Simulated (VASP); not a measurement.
# GaAs in VASP: notebook, part 2 of 2

VASP 6.6.1. The steps go on from the part before.

### 3 Single point, PBE

This run uses another cell than the first one.

INCAR reads:

```
PREC = Accurate
ENCUT = 400
EDIFF = 1E-6
ISMEAR = 0
SIGMA = 0.02
LREAL = F
LASPH = T
NELM = 120
ALGO = Normal
ISIF = 2
LWAVE = F
LCHARG = F
LDIPOL = T
IDIPOL = 3
DIPOL = 0.5 0.5 0.500
GGA = PE
NBANDS = 16
GGA_COMPAT = F
NELMDL = -8
```

KPOINTS reads:

```
Automatic mesh
0
Gamma
  9 9 1
```

POSCAR reads:

```
GaAs
1.0
    4.1180000000      0.0000000000      0.0000000000
   -2.0590000000      3.5662926128      0.0000000000
    0.0000000000      0.0000000000     28.0000000000
Ga As
1 1
Direct
    0.3333333333      0.6666666667      0.5000000000
    0.6666666667      0.3333333333      0.5000000000
```

Potentials or basis: VASP PAW PBE potentials, release 64 (Ga_d, As).

Command:

```bash
$ cat potpaw_PBE.64/Ga_d/POTCAR potpaw_PBE.64/As/POTCAR > POTCAR
$ mpirun -np 1 vasp_std > vasp.out
```

OUTCAR:

```text
PREC = Accurate
   ENCUT = 400
   EDIFF = 1E-6
   ISMEAR = 0
   LREAL = F
   LASPH = T
   NELM = 120
   ISIF = 2
   GGA = PE
   NELMDL = -8

 ion  position               nearest neighbor table
   1  0.333  0.667  0.500-   2 2.38   2 2.38   2 2.38
   2  0.667  0.333  0.500-   1 2.38   1 2.38   1 2.38

  LATTYP: Found a hexagonal cell.
 ALAT       =     4.1180000000
 C/A-ratio  =     6.7994171928

  Lattice vectors:

 A1 = (   4.1180000000,   0.0000000000,   0.0000000000)
 A2 = (  -2.0590000000,   3.5662926128,   0.0000000000)
 A3 = (   0.0000000000,   0.0000000000,  28.0000000000)

Analysis of symmetry for initial positions (statically):
=====================================================================
 Subroutine PRICEL returns:
 Original cell was already a primitive cell.

 Routine SETGRP: Setting up the symmetry group for a
 hexagonal supercell.

 Subroutine GETGRP returns: Found 12 space group operations
 (whereof 12 operations were pure point group operations)
 out of a pool of 24 trial point group operations.

The static configuration has the point symmetry D_3h.

Analysis of symmetry for dynamics (positions and initial velocities):
=====================================================================
 Subroutine PRICEL returns:
 Original cell was already a primitive cell.

 Routine SETGRP: Setting up the symmetry group for a
 hexagonal supercell.

 Subroutine GETGRP returns: Found 12 space group operations
 (whereof 12 operations were pure point group operations)
 out of a pool of 24 trial point group operations.

The dynamic configuration has the point symmetry D_3h.

 Subroutine INISYM returns: Found 12 space group operations
 (whereof 12 operations are pure point group operations),
 and found     1 'primitive' translations

----------------------------------------------------------------------------------------

                                     Primitive cell

  volume of cell :     411.2078

  direct lattice vectors                    reciprocal lattice vectors
     4.118000000  0.000000000  0.000000000     0.242836328  0.140201620  0.000000000
    -2.059000000  3.566292613  0.000000000     0.000000000  0.280403239  0.000000000
     0.000000000  0.000000000 28.000000000     0.000000000  0.000000000  0.035714286

  length of vectors
     4.118000000  4.118000000 28.000000000     0.280403239  0.280403239  0.035714286

  position of ions in fractional coordinates (direct lattice)
     0.333333333  0.666666667  0.500000000
     0.666666667  0.333333333  0.500000000

  ion indices of the primitive-cell ions
   primitive index   ion index
                 1           1
                 2           2

----------------------------------------------------------------------------------------

 KPOINTS: Automatic mesh

Automatic generation of k-mesh.
 Grid dimensions read from file:
 generate k-points for:    9    9    1

 Generating k-lattice:

  Cartesian coordinates                     Fractional coordinates (reciprocal lattice)
     0.026981814  0.015577958  0.000000000     0.111111111 -0.000000000  0.000000000
     0.000000000  0.031155915  0.000000000     0.000000000  0.111111111  0.000000000
     0.000000000  0.000000000  0.035714286     0.000000000  0.000000000  1.000000000

  Length of vectors
     0.031155915  0.031155915  0.035714286

  Shift w.r.t. Gamma in fractional coordinates (k-lattice)
     0.000000000  0.000000000  0.000000000

 Subroutine IBZKPT returns following result:
 ===========================================

 Found     12 irreducible k-points:

 Following reciprocal coordinates:
            Coordinates               Weight
  0.000000  0.000000  0.000000      1.000000
  0.111111  0.000000  0.000000      6.000000
  0.222222  0.000000  0.000000      6.000000
  0.333333  0.000000  0.000000      6.000000
  0.444444  0.000000  0.000000      6.000000
  0.111111  0.111111  0.000000      6.000000
  0.222222  0.111111  0.000000     12.000000
  0.333333  0.111111  0.000000     12.000000
  0.444444  0.111111  0.000000      6.000000
  0.222222  0.222222  0.000000      6.000000
  0.333333  0.222222  0.000000     12.000000
  0.333333  0.333333  0.000000      2.000000
   k-points           NKPTS =     12   k-points in BZ     NKDIM =     12   number of bands    NBANDS=     16
   number of dos      NEDOS =    301   number of ions     NIONS =      2
   total plane-waves  NPLWV = 150528
   dimension x,y,z NGX =    28 NGY =   28 NGZ =  192
   dimension x,y,z NGXF=    56 NGYF=   56 NGZF=  384
   ions per type =               1   1
   NGX,Y,Z   is equivalent  to a cutoff of  11.30, 11.30, 11.40 a.u.
   NGXF,Y,Z  is equivalent  to a cutoff of  22.61, 22.61, 22.80 a.u.
 SYSTEM =  unknown system
   PREC   = accura    normal or accurate (medium, high low for compatibility)
   ISTART =      0    job   : 0-new  1-cont  2-samecut
   ICHARG =      2    charge: 1-file 2-atom 10-const
   ISPIN  =      1    spin polarized calculation?
   LNONCOLLINEAR =      F non collinear calculations
   LSORBIT =      F    spin-orbit coupling
   LASPH  =      T    aspherical Exc in radial PAW
   ENCUT  =  400.0 eV  29.40 Ry    5.42 a.u.   6.72  6.72 45.66*2*pi/ulx,y,z
   NELM   =    120;   NELMIN=  2; NELMDL= -8     # of ELM steps
   EDIFF  = 0.1E-05   stopping-criterion for ELM
   LREAL  =      F    real-space projection
   EDIFFG = 0.1E-04   stopping-criterion for IOM
   NSW    =      0    number of steps for IOM
   IBRION =     -1    ionic relax: 0-MD 1-quasi-New 2-CG
   NFREE  =      0    steps in history (QN), initial steepest desc. (CG)
   ISIF   =      2    stress and relaxation
   ISYM   =      2    0-nonsym 1-usesym 2-fastsym
   POTIM  = 0.5000    time-step for ionic-motion
   TEBEG  =    0.0;   TEEND  =   0.0 temperature during run
   PSTRESS=    0.0 pullay stress
   NELECT =      18.0000    total number of electrons
   NUPDOWN=      -1.0000    fix difference up-down
   EMIN   =  10.00;   EMAX   =-10.00  energy-range for DOS
   EFERMI =   0.00;   METHOD = LEGACY
   ISMEAR =     0;   SIGMA  =   0.02  broadening in eV -4-tet -1-fermi 0-gaus
   EFERMI_NEDOS =   21; number of points for ismear=-14 and -15
   IALGO  =     38    algorithm
   IMIX   =      4    mixing-type and parameters
     AMIX     =   0.40;   BMIX     =  1.00
     AMIX_MAG =   1.60;   BMIX_MAG =  1.00
  volume/ion in A,a.u.               =     205.60      1387.48
  Fermi-wavevector in a.u.,A,eV,Ry     =   0.576959  1.090295  4.529136  0.332882
  Thomas-Fermi vector in A             =   1.619670
   LORBIT       =      0    0 simple, 1 ext, 2 COOP (PROOUT), +10 PAW based schemes
   GGA     = PE    functional components
   LHFCALC =     F    Hartree Fock is set to
   AEXX    =    0.0000 exact exchange contribution
   IVDW    =     0    specifies the selected vdW correction
   LEPSILON=     F    determine dielectric tensor
   LRPA    =     F    only Hartree local field effects (RPA)
 non-spin polarized calculation
 Gauss-broadening in eV      SIGMA  =   0.02
  energy-cutoff  :      400.00
  volume of cell :      411.21
 maximum number of plane-waves:      7507
 NGX is ok and might be reduce to    28
   NGX = 13   NGY = 13   NGZ = 91

 number of electron      18.0000002 magnetization

 dipolmoment           0.000000      0.000000      0.000000 electrons x Angstroem

 Free energy of the ion-electron system (eV)
  ---------------------------------------------------
  ext. energy  EPLUGINS =         0.00000000
  ---------------------------------------------------
  free energy    TOTEN  =        -7.34349928 eV

  energy without entropy =       -7.34322067  energy(sigma->0) =       -7.34335998

 E-fermi :  -4.1823     XC(G=0):  -1.5404

 val. band max:       -4.3889136856   @ k =   0.3333   0.2222   0.0000
 cond. band min:      -4.1823127091   @ k =   0.3333   0.3333   0.0000
 fundamental gap:      0.2066009765
 Fermi energy:        -4.1823127092

 k-point     1 :       0.0000    0.0000    0.0000
  band No.  band energies     occupation
      1     -19.2221      2.00000
      2     -19.1164      2.00000
      3     -19.1164      2.00000
      4     -19.0714      2.00000
      5     -19.0714      2.00000
      6     -15.6437      2.00000
[... 205 lines left out ...]
      3     -19.0822      2.00000
      4     -19.0764      2.00000
      5     -19.0744      2.00000
      6     -14.0943      2.00000
[... 8 lines left out ...]
     15       3.3777      0.00000
     16       3.8689      0.00000

------------------------ aborting loop because EDIFF is reached ----------------------------------------

 vacuum level on the upper side and lower side of the slab       (xc-potential included)        -0.004        -0.004

  FORCE on cell =-STRESS in cart. coord.  units (eV):
  Direction    XX          YY          ZZ          XY          YZ          ZX
  --------------------------------------------------------------------------------------
  -------------------------------------------------------------------------------------
  Total       -0.2380883     -0.2380883     -0.0596360      0.0000000      0.0000000      0.0000000
  in kB       -0.9276567     -0.9276567     -0.2323581      0.0000000      0.0000000      0.0000000
  external PRESSURE =      -0.6958905 kB  Pullay stress =       0.0000000 kB

 VOLUME and BASIS-vectors are now :
 -----------------------------------------------------------------------------
  energy-cutoff  :      400.00
  volume of cell :      411.21
      direct lattice vectors                 reciprocal lattice vectors
     4.118000000  0.000000000  0.000000000     0.242836328  0.140201620  0.000000000
    -2.059000000  3.566292613  0.000000000     0.000000000  0.280403239  0.000000000
     0.000000000  0.000000000 28.000000000     0.000000000  0.000000000  0.035714286

 POSITION                                       TOTAL-FORCE (eV/Angst)
 -----------------------------------------------------------------------------------
     -0.00000      2.37753     14.00000         0.000000      0.000000      0.000000
      2.05900      1.18876     14.00000        -0.000000      0.000000      0.000000
 -----------------------------------------------------------------------------------
    total drift:                               -0.000000      0.000000     -0.000000

  FREE ENERGIE OF THE ION-ELECTRON SYSTEM (eV)
  ---------------------------------------------------
  free  energy   TOTEN  =        -7.3434992823 eV

  energy  without entropy=       -7.3432206701  energy(sigma->0) =       -7.34335998

 vacuum level on the upper side and lower side of the slab         0.977         0.977
```

OSZICAR:

```text
N       E                     dE             d eps       ncg     rms          rms(c)
DAV:   1     0.680765925469E+02    0.68077E+02   -0.62842E+03   480   0.643E+02
DAV:   2    -0.102231160049E+01   -0.69099E+02   -0.67888E+02   448   0.153E+02
DAV:   3    -0.738345485851E+01   -0.63611E+01   -0.63236E+01   504   0.464E+01
[... 16 lines left out ...]
DAV:  20    -0.734347338973E+01   -0.43448E-04   -0.24574E-06   360   0.470E-03    0.128E-03
DAV:  21    -0.734348807746E+01   -0.14688E-04   -0.72184E-07   400   0.297E-03    0.984E-04
DAV:  22    -0.734349582825E+01   -0.77508E-05   -0.30069E-07   384   0.199E-03    0.478E-04
DAV:  23    -0.734349838453E+01   -0.25563E-05   -0.55601E-08   392   0.983E-04    0.323E-04
DAV:  24    -0.734349928227E+01   -0.89773E-06   -0.20901E-08   384   0.766E-04
   1 F= -.73434993E+01 E0= -.73433600E+01  d E =-.278612E-03
```

stdout:

```text
POSCAR found type information on POSCAR GaAs
 POSCAR found :  2 types and       2 ions
 scaLAPACK will be used
 LDA part: xc-table for (Slater+PW92), standard interpolation
 POSCAR, INCAR and KPOINTS ok, starting setup
 FFT: planning ... GRIDC
 FFT: planning ... GRID_SOFT
 FFT: planning ... GRID
 WAVECAR not read
 entering main loop
```

Wall time 91 s (1 thread of Intel Xeon 8481C, shared host); peak memory 0.4 GiB.

What came out:

```
Free energy            : -7.3435 eV
Band gap on the k mesh : zero (bands 9 and 10 overlap by 0.25 eV)
```

### 4 Single point, PBE

This run uses another cell than the first one.

INCAR reads:

```
PREC     = Accurate       # precision mode
ENCUT    = 400            # plane-wave cutoff, eV
EDIFF    = 1E-6           # SCF threshold, eV
ISMEAR   = 0              # smearing method
SIGMA    = 0.02           # smearing width, eV
LREAL    = False          # projectors in reciprocal space
LASPH    = True           # aspherical terms in the spheres
NELM     = 120            # most SCF steps
ALGO     = Normal         # electronic algorithm
ISIF     = 2              # what is computed and relaxed
LWAVE    = False          # write WAVECAR
LCHARG   = True           # write CHGCAR
LDIPOL   = True         
IDIPOL   = 3            
DIPOL    = 0.5 0.5 0.500
GGA      = PE             # functional
LELF     = True           # ELF
LVHAR    = True         
LVACPOTAV= True         
NBANDS   = 16             # bands
GGA_COMPAT= False        
NELMDL   = -8
```

KPOINTS reads:

```
regular mesh
0
Gamma
  9 9 1
```

POSCAR reads:

```
GaAs
1.0
    3.8570000000      0.0000000000      0.0000000000
   -1.9285000000      3.3402599824      0.0000000000
    0.0000000000      0.0000000000     28.0000000000
Ga As
1 1
Direct
    0.3333333333      0.6666666667      0.5000000000
    0.6666666667      0.3333333333      0.5000000000
```

Command:

```bash
$ cat potpaw_PBE.64/Ga_d/POTCAR potpaw_PBE.64/As/POTCAR > POTCAR
$ mpirun -np 1 vasp_std > vasp.out
```

It took 73 s on 1 thread of Intel Xeon 8481C, shared host; peak memory 0.38 GiB.

The run converged. Its results:

```yaml
Free_energy: -7.0309 eV
Band_gap_on_the_k_mesh: 1.44 eV (least direct gap 2.07 eV)
```

Levels at points of the mesh, in eV from the valence-band top:
```tsv
k point	band 5	band 6	band 7	band 8	band 9	band 10	band 11	band 12	band 13	band 14
(0.00, 0.00, 0.00)	-14.85	-12.12	-2.55	-0.63	-0.63	1.44	4.00	4.84	4.94	4.94
```

### 5 Summary

| cell | gap on the mesh (eV) |
| --- | --- |
| a = 4.248, b = 4.248, c = 28.000 Å, angles 90.0, 90.0, 120.0°, 2 atoms | none |
| a = 4.118, b = 4.118, c = 28.000 Å, angles 90.0, 90.0, 120.0°, 2 atoms | none |
| a = 3.857, b = 3.857, c = 28.000 Å, angles 90.0, 90.0, 120.0°, 2 atoms | 1.44 |

Alike in all rows: task single point; level PBE; potentials or basis VASP PAW PBE potentials, release 64 (Ga_d, As); no spin polarisation; k mesh 9 × 9 × 1; cutoff (eV) 400; smearing gaussian 0.02 eV.

Absolute energies hang on the potentials; compare differences alone.

The gap in the log of VASP goes by the Fermi energy; the results here count the filled bands.